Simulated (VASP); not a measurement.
# Tl4Se3 (a cell with a defect) in VASP: a series of runs

Tl4Se3 (a cell with a defect) is run at these levels: LDA; tasks: single point.

All numbers are computed with VASP 6.6.1; they aren't measurements. Logs are shortened: lines on timing, memory, paths and dates and some standing lists are left out, and cuts for length are marked.

## (1) The cell of the first run

The cell holds a defect, 7 atoms: a = 7.590 Å, b = 7.435 Å, c = 4.363 Å, α = 89.27°, β = 72.48°, γ = 98.72°.

## (2) Single point, LDA

INCAR reads:

```
SYSTEM = Tl4Se3
PREC = Accurate ; ENCUT = 520
EDIFF = 1E-6 ; ISMEAR = -1
SIGMA = 0.05 ; LREAL = .False.
LASPH = .True. ; NELM = 100
ALGO = Normal ; ISIF = 2
LWAVE = .False. ; LCHARG = .False.
NBANDS = 44
```

KPOINTS reads:

```
regular mesh
0
Gamma
  2 2 4
  0 0 0
```

POSCAR reads:

```
Tl4Se3
1.0
   -3.0397640000      6.1975050000      3.1547420000
    3.0502120000     -2.9831330000      6.0886920000
    3.0746860000      3.0944920000      0.0434430000
Se Tl
3 4
Direct
    0.1160633383      0.1292888278      0.4282452983
    0.1668891814      0.6890668832      0.9375427767
    0.6546141251      0.9172930124      0.1680523791
    0.9698658978      0.0264283548      0.0615566454
    0.0116523491      0.4536062664      0.5167230456
    0.4621952761      0.7666851784      0.7047910681
    0.4866391205      0.2286006979      0.2367674252
```

Potentials or basis: VASP PAW LDA potentials, release 64 (Se, Tl_d).

Run with:

```sh
$ cat potpaw_LDA.64/Se/POTCAR potpaw_LDA.64/Tl_d/POTCAR > POTCAR
$ mpirun -np 1 vasp_std > vasp.out
```

OUTCAR:

```text
SYSTEM = Tl4Se3
   PREC = Accurate
   ENCUT = 520
   EDIFF = 1E-6
   ISMEAR = -1
   LREAL = .False.
   LASPH = .True.
   NELM = 100
   ISIF = 2

 ion  position               nearest neighbor table
   1  0.116  0.129  0.428-   4 2.28   5 2.65   7 2.66   4 2.70
   2  0.167  0.689  0.938-   6 2.15   5 2.88   5 2.93   4 3.08
   3  0.655  0.917  0.168-   4 2.31   6 2.50   7 2.78   6 2.97
   4  0.970  0.026  0.062-   1 2.28   3 2.31   1 2.70   2 3.08   5 3.79   5 3.86   7 4.04
   5  0.012  0.454  0.517-   1 2.65   2 2.88   2 2.93   4 3.79   4 3.86   7 4.06   6 4.14
   6  0.462  0.767  0.705-   2 2.15   3 2.50   3 2.97   7 3.92   5 4.14
   7  0.487  0.229  0.237-   1 2.66   3 2.78   6 3.92   4 4.04   5 4.06

  LATTYP: Found a triclinic cell.
 ALAT       =     4.3625063932
 B/A-ratio  =     1.9649786493
 C/A-ratio  =     1.7259877949
 COS(alpha) =     0.0015380226
 COS(beta)  =     0.2758944565
 COS(gamma) =     0.4979030017

  Lattice vectors:

 A1 = (  -3.0746860000,  -3.0944920000,  -0.0434430000)
 A2 = (  -0.0244740000,  -6.0776250000,   6.0452490000)
 A3 = (  -6.1144500000,   3.1030130000,   3.1112990000)

Analysis of symmetry for initial positions (statically):
=====================================================================
 Subroutine PRICEL returns:
 Original cell was already a primitive cell.

 Routine SETGRP: Setting up the symmetry group for a
 triclinic supercell.

 Subroutine GETGRP returns: Found  1 space group operations
 (whereof  1 operations were pure point group operations)
 out of a pool of  2 trial point group operations.

The static configuration has the point symmetry C_1 .

Analysis of symmetry for dynamics (positions and initial velocities):
=====================================================================
 Subroutine PRICEL returns:
 Original cell was already a primitive cell.

 Routine SETGRP: Setting up the symmetry group for a
 triclinic supercell.

 Subroutine GETGRP returns: Found  1 space group operations
 (whereof  1 operations were pure point group operations)
 out of a pool of  2 trial point group operations.

The dynamic configuration has the point symmetry C_1 .

 Subroutine INISYM returns: Found  1 space group operations
 (whereof  1 operations are pure point group operations),
 and found     1 'primitive' translations

----------------------------------------------------------------------------------------

[... 91 lines left out ...]
   EDIFFG = 0.1E-04   stopping-criterion for IOM
   NSW    =      0    number of steps for IOM
   IBRION =     -1    ionic relax: 0-MD 1-quasi-New 2-CG
   NFREE  =      0    steps in history (QN), initial steepest desc. (CG)
   ISIF   =      2    stress and relaxation
   ISYM   =      2    0-nonsym 1-usesym 2-fastsym
   POTIM  = 0.5000    time-step for ionic-motion
   TEBEG  =    0.0;   TEEND  =   0.0 temperature during run
   PSTRESS=    0.0 pullay stress
   NELECT =      70.0000    total number of electrons
   NUPDOWN=      -1.0000    fix difference up-down
   EMIN   =  10.00;   EMAX   =-10.00  energy-range for DOS
   EFERMI =   0.00;   METHOD = LEGACY
   ISMEAR =    -1;   SIGMA  =   0.05  broadening in eV -4-tet -1-fermi 0-gaus
   EFERMI_NEDOS =   21; number of points for ismear=-14 and -15
   IALGO  =     38    algorithm
   IMIX   =      4    mixing-type and parameters
     AMIX     =   0.40;   BMIX     =  1.00
     AMIX_MAG =   1.60;   BMIX_MAG =  1.00
  volume/ion in A,a.u.               =      33.08       223.26
  Fermi-wavevector in a.u.,A,eV,Ry     =   1.098684  2.076212 16.423685  1.207107
  Thomas-Fermi vector in A             =   2.235066
   LORBIT       =      0    0 simple, 1 ext, 2 COOP (PROOUT), +10 PAW based schemes
   GGA     = CA    functional components
   LHFCALC =     F    Hartree Fock is set to
   AEXX    =    0.0000 exact exchange contribution
   IVDW    =     0    specifies the selected vdW correction
   LEPSILON=     F    determine dielectric tensor
   LRPA    =     F    only Hartree local field effects (RPA)
 non-spin polarized calculation
  energy-cutoff  :      520.00
  volume of cell :      231.58
 maximum number of plane-waves:      6256
   NGX = 29   NGY = 27   NGZ = 17

 number of electron      69.9999995 magnetization

 Free energy of the ion-electron system (eV)
  ---------------------------------------------------
  ext. energy  EPLUGINS =         0.00000000
  ---------------------------------------------------
  free energy    TOTEN  =       -20.20191053 eV

  energy without entropy =      -20.18214865  energy(sigma->0) =      -20.19202959

 E-fermi :   3.9802     XC(G=0):  -8.8775

 val. band max:        3.9789612515   @ k =   0.0000   0.0000   0.0000
 cond. band min:       3.9948297080   @ k =   0.0000   0.5000   0.5000
 fundamental gap:      0.0158684565
 Fermi energy:         3.9802274517

 k-point     1 :       0.0000    0.0000    0.0000
  band No.  band energies     occupation
      1     -11.9161      2.00000
      2     -11.5622      2.00000
      3     -11.2545      2.00000
      4      -9.1439      2.00000
      5      -8.9075      2.00000
      6      -8.7840      2.00000
[... 553 lines left out ...]
     43       7.9870      0.00000
     44       8.8433      0.00000

------------------------ aborting loop because EDIFF is reached ----------------------------------------

  FORCE on cell =-STRESS in cart. coord.  units (eV):
  Direction    XX          YY          ZZ          XY          YZ          ZX
  --------------------------------------------------------------------------------------
  -------------------------------------------------------------------------------------
  Total       17.2658241     15.9127176     20.5655483     -3.8192760     11.0080663     -9.6144713
  in kB      119.4521315    110.0907796    142.2809914    -26.4233354     76.1583679    -66.5168993
  external PRESSURE =     123.9413008 kB  Pullay stress =       0.0000000 kB

 VOLUME and BASIS-vectors are now :
 -----------------------------------------------------------------------------
  energy-cutoff  :      520.00
  volume of cell :      231.58
      direct lattice vectors                 reciprocal lattice vectors
    -3.039764000  6.197505000  3.154742000    -0.081919321  0.080266775  0.080365005
     3.050212000 -2.983133000  6.088692000     0.040992406 -0.042455441  0.122902299
     3.074686000  3.094492000  0.043443000     0.203581461  0.121472615 -0.042471790

 POSITION                                       TOTAL-FORCE (eV/Angst)
 -----------------------------------------------------------------------------------
      1.35827      1.65882      1.17195         1.091997      3.596375      0.802239
      4.47715      1.87994      4.76274         5.212803     -3.291090     -4.661897
      1.32477      1.84060      7.65755         0.372383     -2.842650     -2.580586
     -2.67828      6.12240      3.22326        -3.562961     -0.570839      0.428375
      2.93694      0.31804      2.82108         1.475634     -1.270415      0.364891
      3.10060      2.75830      6.15684        -4.369982      4.214010      4.031244
     -0.05400      3.06668      2.93739        -0.219874      0.164609      1.615734
 -----------------------------------------------------------------------------------
    total drift:                                0.001086      0.000362     -0.000150

  FREE ENERGIE OF THE ION-ELECTRON SYSTEM (eV)
  ---------------------------------------------------
  free  energy   TOTEN  =       -20.2019105318 eV

  energy  without entropy=      -20.1821486531  energy(sigma->0) =      -20.19202959
```

OSZICAR:

```text
N       E                     dE             d eps       ncg     rms          rms(c)
DAV:   1     0.412530106325E+03    0.41253E+03   -0.34169E+04  1056   0.141E+03
DAV:   2     0.163963766373E+01   -0.41089E+03   -0.40198E+03  1200   0.305E+02
DAV:   3    -0.208085222296E+02   -0.22448E+02   -0.22188E+02  1208   0.579E+01
DAV:   4    -0.212153058901E+02   -0.40678E+00   -0.40569E+00  1208   0.762E+00
DAV:   5    -0.212210777382E+02   -0.57718E-02   -0.57706E-02  1224   0.962E-01    0.206E+01
DAV:   6    -0.202785460502E+02    0.94253E+00   -0.18248E+00  1140   0.759E+00    0.129E+01
DAV:   7    -0.202434976513E+02    0.35048E-01   -0.12988E+00  1148   0.505E+00    0.207E+00
DAV:   8    -0.202003878015E+02    0.43110E-01   -0.28838E-01  1116   0.293E+00    0.492E-01
DAV:   9    -0.202020532883E+02   -0.16655E-02   -0.31681E-02  1124   0.678E-01    0.150E-01
DAV:  10    -0.202019223697E+02    0.13092E-03   -0.16944E-03  1212   0.217E-01    0.713E-02
DAV:  11    -0.202019097265E+02    0.12643E-04   -0.21663E-04  1152   0.678E-02    0.209E-02
DAV:  12    -0.202019104419E+02   -0.71544E-06   -0.15575E-05  1156   0.169E-02    0.758E-03
DAV:  13    -0.202019105318E+02   -0.89892E-07   -0.34613E-06   916   0.110E-02
   1 F= -.20201911E+02 E0= -.20192030E+02  d E =-.197619E-01
```

stdout:

```text
POSCAR found type information on POSCAR SeTl
 POSCAR found :  2 types and       7 ions
 scaLAPACK will be used
 LDA part: xc-table for (Slater(with rela. corr.)+CA(PZ))
 , standard interpolation
 POSCAR, INCAR and KPOINTS ok, starting setup
 FFT: planning ... GRIDC
 FFT: planning ... GRID_SOFT
 FFT: planning ... GRID
 WAVECAR not read
 entering main loop
```

Run time: 3 min. Hardware: 1 thread of AMD EPYC 9R45, shared host; peak memory 0.26 GiB.

What came out:

```
Free energy            : -20.2019 eV
Pressure               : 12.4 GPa
Largest force          : 7.729 eV/Å
Band gap on the k mesh : zero (band 35 reaches 4.16 eV, above the bottom of band 36 at 3.75 eV)
```

Forces on the atoms (eV/Å):
```
Se   1.092  3.596  0.802
Se   5.213 -3.291 -4.662
Se   0.372 -2.843 -2.581
Tl  -3.563 -0.571  0.428
Tl   1.476 -1.270  0.365
Tl  -4.370  4.214  4.031
Tl  -0.220  0.165  1.616
```

Stress tensor (GPa, compression positive):
```
11.95 -2.64 -6.65
-2.64 11.01  7.62
-6.65  7.62 14.23
```

Caveat: the k points lie up to 0.44 Å⁻¹ apart; spin-orbit coupling is left out, which moves the levels of the heavy elements.

## (3) Single point, LDA

INCAR reads:

```
SYSTEM = Tl4Se3
ALGO = Normal
EDIFF = 1E-7
ENCUT = 520
GGA = CA
ISIF = 2
ISMEAR = -1
LASPH = .TRUE.
LCHARG = .FALSE.
LREAL = .FALSE.
LWAVE = .FALSE.
NBANDS = 44
NELM = 100
PREC = Accurate
SIGMA = 0.05
```

KPOINTS reads:

```
k-points
0
G
  2 2 4
  0 0 0
```

POSCAR reads:

```
Tl4Se3
1.0
   -3.0397640000      6.1975050000      3.1547420000
    3.0502120000     -2.9831330000      6.0886920000
    3.0746860000      3.0944920000      0.0434430000
Se Tl
3 4
Direct
    0.1220103376      0.1302694273      0.4435569231
    0.1450912200      0.6818168132      0.9546315434
    0.6446573331      0.9111640970      0.1692997239
    0.9712250344      0.0257462412      0.0557433837
    0.0108940419      0.4557500230      0.5165064424
    0.4716119918      0.7690727621      0.6987010013
    0.4865934966      0.2295423155      0.2358860932
```

Potentials or basis: VASP PAW LDA potentials, release 64 (Se, Tl_d).

Run with:

```sh
$ cat potpaw_LDA.64/Se/POTCAR potpaw_LDA.64/Tl_d/POTCAR > POTCAR
$ mpirun -np 1 vasp_std > vasp.out
```

OUTCAR:

```text
SYSTEM = Tl4Se3
   EDIFF = 1E-7
   ENCUT = 520
   GGA = CA
   ISIF = 2
   ISMEAR = -1
   LASPH = .TRUE.
   LREAL = .FALSE.
   NELM = 100
   PREC = Accurate

 ion  position               nearest neighbor table
   1  0.122  0.130  0.444-   4 2.39   7 2.62   4 2.62   5 2.67
   2  0.145  0.682  0.955-   6 2.37   5 2.78   5 2.87   4 3.03
   3  0.645  0.911  0.169-   4 2.39   6 2.42   7 2.79   6 2.88
   4  0.971  0.026  0.056-   1 2.39   3 2.39   1 2.62   2 3.03   5 3.82   5 3.86   7 4.05
   5  0.011  0.456  0.517-   1 2.67   2 2.78   2 2.87   4 3.82   4 3.86   7 4.07
   6  0.472  0.769  0.699-   2 2.37   3 2.42   3 2.88   7 3.92
   7  0.487  0.230  0.236-   1 2.62   3 2.79   6 3.92   4 4.05   5 4.07

  LATTYP: Found a triclinic cell.
 ALAT       =     4.3625063932
 B/A-ratio  =     1.9649786493
 C/A-ratio  =     1.7259877949
 COS(alpha) =     0.0015380226
 COS(beta)  =     0.2758944565
 COS(gamma) =     0.4979030017

  Lattice vectors:

 A1 = (  -3.0746860000,  -3.0944920000,  -0.0434430000)
 A2 = (  -0.0244740000,  -6.0776250000,   6.0452490000)
 A3 = (  -6.1144500000,   3.1030130000,   3.1112990000)
[... 174 lines left out ...]
 cond. band min:       3.9552450087   @ k =   0.0000   0.5000   0.5000
 fundamental gap:      0.1917428413
 Fermi energy:         3.8464890404

 k-point     1 :       0.0000    0.0000    0.0000
  band No.  band energies     occupation
      1     -11.6038      2.00000
      2     -11.2413      2.00000
      3     -10.4928      2.00000
      4      -8.9892      2.00000
      5      -8.8008      2.00000
      6      -8.6154      2.00000
[... 553 lines left out ...]
     43       8.1454      0.00000
     44       8.8679      0.00000

------------------------ aborting loop because EDIFF is reached ----------------------------------------

  FORCE on cell =-STRESS in cart. coord.  units (eV):
  Direction    XX          YY          ZZ          XY          YZ          ZX
  --------------------------------------------------------------------------------------
  -------------------------------------------------------------------------------------
  Total       13.5062542     12.2382195     14.6922357      0.2612908      4.8527087     -6.8321830
  in kB       93.4418674     84.6690775    101.6469795      1.8077181     33.5730515    -47.2678756
  external PRESSURE =      93.2526415 kB  Pullay stress =       0.0000000 kB

 VOLUME and BASIS-vectors are now :
 -----------------------------------------------------------------------------
  energy-cutoff  :      520.00
  volume of cell :      231.58
      direct lattice vectors                 reciprocal lattice vectors
    -3.039764000  6.197505000  3.154742000    -0.081919321  0.080266775  0.080365005
     3.050212000 -2.983133000  6.088692000     0.040992406 -0.042455441  0.122902299
     3.074686000  3.094492000  0.043443000     0.203581461  0.121472615 -0.042471790

 POSITION                                       TOTAL-FORCE (eV/Angst)
 -----------------------------------------------------------------------------------
      1.39027      1.74013      1.19735         0.297958      2.021011     -0.032718
      4.57383      1.81935      4.65057         1.633117     -1.155536     -0.982400
      1.34018      1.80104      7.58888        -0.696433     -2.489279     -1.140035
     -2.70237      6.11486      3.22315        -2.122796      0.179421      0.264314
      2.94511      0.30628      2.83173         1.501233     -1.221230      0.066215
      3.06053      2.79070      6.20081        -0.229284      2.407930      0.050414
     -0.05370      3.06086      2.94294        -0.383794      0.257683      1.774209
 -----------------------------------------------------------------------------------
    total drift:                                0.000347     -0.000220      0.000091

  FREE ENERGIE OF THE ION-ELECTRON SYSTEM (eV)
  ---------------------------------------------------
  free  energy   TOTEN  =       -21.7767257967 eV

  energy  without entropy=      -21.7626015046  energy(sigma->0) =      -21.76966365
```

stdout:

```text
POSCAR found type information on POSCAR SeTl
 POSCAR found :  2 types and       7 ions
 scaLAPACK will be used
 LDA part: xc-table for (Slater(with rela. corr.)+CA(PZ))
 , standard interpolation
 POSCAR, INCAR and KPOINTS ok, starting setup
 FFT: planning ... GRIDC
 FFT: planning ... GRID_SOFT
 FFT: planning ... GRID
 WAVECAR not read
 entering main loop
```

It took 3.5 min on 1 thread of AMD EPYC 9R45, shared host; peak memory 0.26 GiB.

Results:

```
Free energy            : -21.7767 eV
Pressure               : 9.3 GPa
Largest force          : 2.825 eV/Å
Band gap on the k mesh : zero (band 35 reaches 4.02 eV, above the bottom of band 36 at 3.65 eV)
```

Forces in eV/Å, atoms in the order of the input:
```
Se   0.298  2.021 -0.033
Se   1.633 -1.156 -0.982
Se  -0.696 -2.489 -1.140
Tl  -2.123  0.179  0.264
Tl   1.501 -1.221  0.066
Tl  -0.229  2.408  0.050
Tl  -0.384  0.258  1.774
```

Caveat: the k points lie up to 0.44 Å⁻¹ apart; spin-orbit coupling is left out, which moves the levels of the heavy elements.
